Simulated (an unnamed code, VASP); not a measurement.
One calculation of Zn2Sn5N, two programs

```
Zn Sn N
1.0
     3.38647    0.00000    0.00000
     0.00000    3.38647    0.00000
     0.00000    0.00000   16.26675
Zn Sn N
2 5 1
Direct
  0.00000 0.50000 0.44178
  0.50000 0.00000 0.55822
  0.00000 0.00000 0.84583
  0.00000 0.00000 0.15417
  0.50000 0.50000 0.29542
  0.50000 0.50000 0.70458
  0.50000 0.50000 0.00000
  0.00000 0.00000 0.50000
```

Alike in both runs: functional PBE; k mesh 10 × 10 × 2; occupations gaussian, width 0.1 eV; no spin polarisation.

The unnamed code relaxed the structure, and its values are those at the end. VASP's run is a single point on that final structure, the one shown.

|  | VASP | unnamed code |
| --- | --- | --- |
| version | VASP 6.6.1 | unnamed code |
| potentials or method | VASP PAW PBE potentials, release 64 (Zn, Sn_d, N) | scalar-relativistic, plane waves, PAW |
| plane-wave cutoff (eV) | 520 | 420 |
| valence electrons in the cell | 99 | 99 |

|  | VASP | unnamed code | unnamed code less VASP |
| --- | --- | --- | --- |
| gap on the k mesh at the Fermi level (eV) | none | none | - |
| pressure (GPa) | 0.1 | 0.0 | -0.09 |
| rms of the force components (eV/Å) | 0.014 | 0.000 | -0.0141 |

A gap of «none» marks a metal or a gap that the smearing closes.

Time and hardware:

- unnamed code: 31 s of wall time on 3 threads of an Intel Xeon 6975P-C (Granite Rapids), started by `dft run input.yaml --threads 3 --pin off --max-ram 7680MiB --backend cpu --events-out ev --progress --plain --runs-dir out`.

Each run was timed once on a shared host, so it is rough. The unnamed code's time covers its whole relaxation, of 4 steps. The unnamed code was a development build. These times show the scale of the cost.
